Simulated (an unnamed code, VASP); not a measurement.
**WS2 in VASP and in the unnamed code**

The input INCAR:

```
PREC     = Accurate       # precision mode
ENCUT    = 520            # plane-wave cutoff, eV
EDIFF    = 1E-6           # SCF threshold, eV
ISMEAR   = 0              # smearing method
SIGMA    = 0.05           # smearing width, eV
LREAL    = False          # projectors in reciprocal space
LASPH    = True           # aspherical terms in the spheres
NELM     = 60             # most SCF steps
ALGO     = Normal         # electronic algorithm
ISIF     = 2              # what is computed and relaxed
LWAVE    = False          # write WAVECAR
LCHARG   = False          # write CHGCAR
GGA      = PE             # functional
IVDW     = 12             # dispersion correction
NBANDS   = 20             # bands
```

The input KPOINTS:

```
Automatic mesh
0
Gamma
  12 12 12
```

File POSCAR:

```
WS2
1.0
    1.5312500000      0.8840675997      6.3294666667
   -1.5312500000      0.8840675997      6.3294666667
    0.0000000000     -1.7681351994      6.3294666667
W S
1 2
Direct
    0.9993440419      0.9993440419      0.9993440419
    0.7527816504      0.7527816504      0.7527816504
    0.5791743077      0.5791743077      0.5791743077
```

Input for the unnamed code:

```yaml
crystal:
  lattice:
    - [1.53125, 0.8840675997, 6.3294666667]
    - [-1.53125, 0.8840675997, 6.3294666667]
    - [0.0, -1.7681351994, 6.3294666667]
  atoms:
    - { symbol: W, position: [0.9993440419, 0.9993440419, 0.9993440419] }
    - { symbol: S, position: [0.7527816504, 0.7527816504, 0.7527816504] }
    - { symbol: S, position: [0.5791743077, 0.5791743077, 0.5791743077] }
basis:
  ecutwfc: 420
kpoints:
  mp_grid: { grid: [12, 12, 12] }
hamiltonian:
  xc: pbe
  pseudopotentials: { kind: paw, paw: { folder: soft_1 } }
  dispersion: d3bj
scf:
  occupations: { method: gaussian, width: 0.05 }
output:
  forces: true
  stress: true
  eigenvalues: true
  write_density: true
  write_potential: true
  elf: true
  volumetric_format: npy
```

Alike in both runs: task single point; functional PBE; dispersion D3(BJ); k mesh 12 × 12 × 12; occupations gaussian, width 0.05 eV; no spin polarisation.

|  | VASP | unnamed code |
| --- | --- | --- |
| version | VASP 6.6.1 | unnamed code |
| potentials or method | VASP PAW PBE potentials, release 64 (W_sv, S) | scalar-relativistic, plane waves, PAW |
| plane-wave cutoff (eV) | 520 | 420 |
| valence electrons in the cell | 26 | 26 |

```tsv
	VASP	unnamed code	unnamed code less VASP
gap on the k mesh at the Fermi level (eV)	1.17	1.16	-0.014
least direct gap on the mesh (eV)	2.18	2.17	-0.002
pressure (GPa)	1.7	1.8	+0.05
traceless stress, the component that is largest in VASP (GPa)	-10.30	-10.28	+0.018
rms of the force components (eV/Å)	0.341	0.342	+0.0012
```

Atom by atom the forces differ by 0.001 eV/Å (rms over components).

Neither program's run includes spin-orbit coupling.

Run times:

- unnamed code: 26 s of wall time on 1 thread of an Arm Neoverse V1, started by `dft run input.yaml --threads 1 --pin off --max-ram 2048MiB --backend cpu --events-out ev --progress --plain --runs-dir out`.

Each run was timed once on a host shared with other jobs, which can slow it. A run may also have computed things that aren't shown. The unnamed code was a development build.
